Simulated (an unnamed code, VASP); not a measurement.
MnS in VASP and in the unnamed code

```
Mn S
1.0
     0.00000    2.47346    2.47346
     2.47346    0.00000    2.47346
     2.47346    2.47346    0.00000
Mn S
1 1
Direct
  0.00000 0.00000 0.00000
  0.75000 0.75000 0.75000
```

Alike in both runs: functional SVWN5; k mesh 9 × 9 × 9; occupations gaussian, width 0.02 eV; collinear spin.

```csv
,VASP,unnamed code
version,VASP 6.6.1,unnamed code
potentials or method,"VASP PAW PBE potentials, release 64 (Mn_pv, S)",PseudoDojo standard (LDA files)
plane-wave cutoff (eV),520,1306
valence electrons in the cell,19,21
task,single point,band structure
```

VASP gave:

| Property | Result |
| --- | --- |
| gap on the k mesh at the Fermi level (eV) | none |
| pressure (GPa) | -6.4 |
| net moment per atom (μB) | 0.14 |
| size of the moment on the site where the two differ most (μB) | 0.27 |

**Question.** What did the unnamed code give for the same quantities?

**Answer.** gap on the k mesh at the Fermi level (eV): none; pressure (GPa): -7.2; net moment per atom (μB): 0.14; size of the moment on the site where the two differ most (μB): 0.25.

VASP's potentials were made for PBE, not for SVWN5. Site moments also hang on the region over which each program counts them. A gap of «none» marks a metal or a gap that the smearing closes. With one functional, cell and mesh, what is left measures potentials, basis and numerics. VASP's potentials hold 19 valence electrons a cell and the unnamed code's 21, so a difference there can come from the potentials and not from the codes.

Run times:

|  | VASP | unnamed code |
| --- | --- | --- |
| wall time | not given | 14 s |
| run on | 1 core | 1 thread |
| processor | Intel Xeon 8259CL | AMD EPYC 9B45 (Zen 5) |
| launch command | `mpirun -np 1 vasp_std > vasp.out` | `dft run input.yaml --threads 1 --pin off --max-ram 2560MiB --backend cpu --events-out ev --progress --plain --runs-dir out` |

Each time is that of a single run on a shared host, so it is rough. A run may also have computed things that aren't shown. The unnamed code was a development build.
